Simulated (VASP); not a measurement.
TaTe:

```xyz
2
Lattice="3.6169 0.0000 0.0000 0.0000 3.6169 0.0000 0.0000 0.0000 3.6169" Properties=species:S:1:pos:R:3 pbc="T T T"
Ta    0.0000    0.0000    0.0000
Te    1.8085    1.8085    1.8085
```

```yaml
Program: VASP 6.6.1
Task: relaxation of cell and atoms
Functional: PBE
Potentials_or_basis: VASP PAW PBE potentials, release 64 (Ta_pv, Te)
Cutoff: 500 eV
k_mesh: 7 × 7 × 7
Occupations: fermi-dirac, width 0.05 eV
Spin: no spin polarisation
```

At the start: pressure -16.5 GPa; volume 23.66 Å³/atom.

Problem. How do energy, volume and symmetry change on relaxing?

Solution. Over 7 steps the energy falls by 223.1 meV/atom and the volume is 19.98 Å³/atom (-15.6 %); space group Pm-3m (No. 221, to 0.1 Å) before and after.

Step by step:
```csv
step,energy change (eV),largest force (eV/Å),pressure (GPa),volume (Å³)
1,0.0000,0.0000,-16.48,47.32
2,0.4692,0.0000,47.75,32.54
3,-0.4449,0.0000,-1.20,40.29
4,-0.4461,0.0000,-0.31,40.04
5,-0.4461,0.0000,0.19,39.91
6,-0.4461,0.0000,-0.25,40.03
7,-0.4462,0.0000,0.01,39.95
```

Final structure:
```cif
data_structure
_symmetry_space_group_name_H-M 'P 1'
_symmetry_Int_Tables_number 1
_cell_length_a 3.4186
_cell_length_b 3.4186
_cell_length_c 3.4186
_cell_angle_alpha 90.000
_cell_angle_beta 90.000
_cell_angle_gamma 90.000
_cell_volume 39.95
loop_
_atom_site_label
_atom_site_type_symbol
_atom_site_fract_x
_atom_site_fract_y
_atom_site_fract_z
_atom_site_occupancy
Ta1 Ta 0.00000 0.00000 0.00000 1
Te1 Te 0.50000 0.50000 0.50000 1
```

Caveat: the volume moved by over 15 % at a fixed basis, so the end points are rough; an odd number of electrons without spin polarisation forces a metal; a magnetic or distorted state may lie lower.

Timing: the PBE cell relaxation behind this (2 atoms in its input) took 58 s of wall time on one MPI rank of Intel Xeon 8481C. Command: `mpirun -np 1 vasp_std > vasp.out`. The host was shared with other jobs, which can slow a run.
